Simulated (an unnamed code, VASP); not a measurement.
**Two plane-wave programs on Ga**

Contents of INCAR:

```
SYSTEM = Ga
  PREC = Accurate
  ENCUT = 520
  EDIFF = 1E-6
  ISMEAR = -1
  SIGMA = 0.1
  LREAL = .FALSE.
  LASPH = .TRUE.
  NELM = 100
  ALGO = Normal
  ISIF = 2
  LWAVE = .FALSE.
  LCHARG = .TRUE.
  GGA = PE
  LELF = .TRUE.
  LVHAR = .TRUE.
  NBANDS = 34
```

Contents of KPOINTS:

```
regular mesh
0
G
  11 11 9
  0 0 0
```

File POSCAR:

```
Ga
1.0
    2.3997595332     -4.0220275765      0.0000000000
    2.3997595332      4.0220275765      0.0000000000
    0.0000000000      0.0000000000      4.7213381976
Ga
4
Direct
    0.8442122853      0.1557877147      0.0839450138
    0.6557877147      0.3442122853      0.5839450138
    0.1557877147      0.8442122853      0.9160549862
    0.3442122853      0.6557877147      0.4160549862
```

Input for the unnamed code:

```yaml
crystal:
  lattice:
    - [2.3997595332, -4.0220275765, 0.0]
    - [2.3997595332, 4.0220275765, 0.0]
    - [0.0, 0.0, 4.7213381976]
  atoms:
    - { symbol: Ga, position: [0.8442122853, 0.1557877147, 0.0839450138] }
    - { symbol: Ga, position: [0.6557877147, 0.3442122853, 0.5839450138] }
    - { symbol: Ga, position: [0.1557877147, 0.8442122853, 0.9160549862] }
    - { symbol: Ga, position: [0.3442122853, 0.6557877147, 0.4160549862] }
hamiltonian:
  xc: pbe
  pseudopotentials:
    kind: paw
    paw:
      Ga: "pseudopotentials/Ga.paw"
basis:
  ecutwfc: 420
  fft_grid_basis: typed
kpoints:
  mp_grid: { grid: [11, 11, 9], shift: [0, 0, 0] }
magnetization:
  spin_polarized: false
scf:
  occupations: { method: fermi_dirac, width: 0.1 }
output:
  stress: true
```

Alike in both runs: task single point; functional PBE; k mesh 11 × 11 × 9; occupations fermi-dirac, width 0.1 eV; no spin polarisation.

```csv
,VASP,unnamed code
version,VASP 6.6.1,unnamed code
potentials or method,"VASP PAW PBE potentials, release 64 (Ga_d)","plane waves (420 eV) with PAW, scalar-relativistic"
plane-wave cutoff (eV),520,420
valence electrons in the cell,52,52
```

```csv
,VASP,unnamed code,unnamed code less VASP
pressure (GPa),-4.0,-4.1,-0.11
"traceless stress, the component that is largest in VASP (GPa)",0.17,0.17,-0.002
```
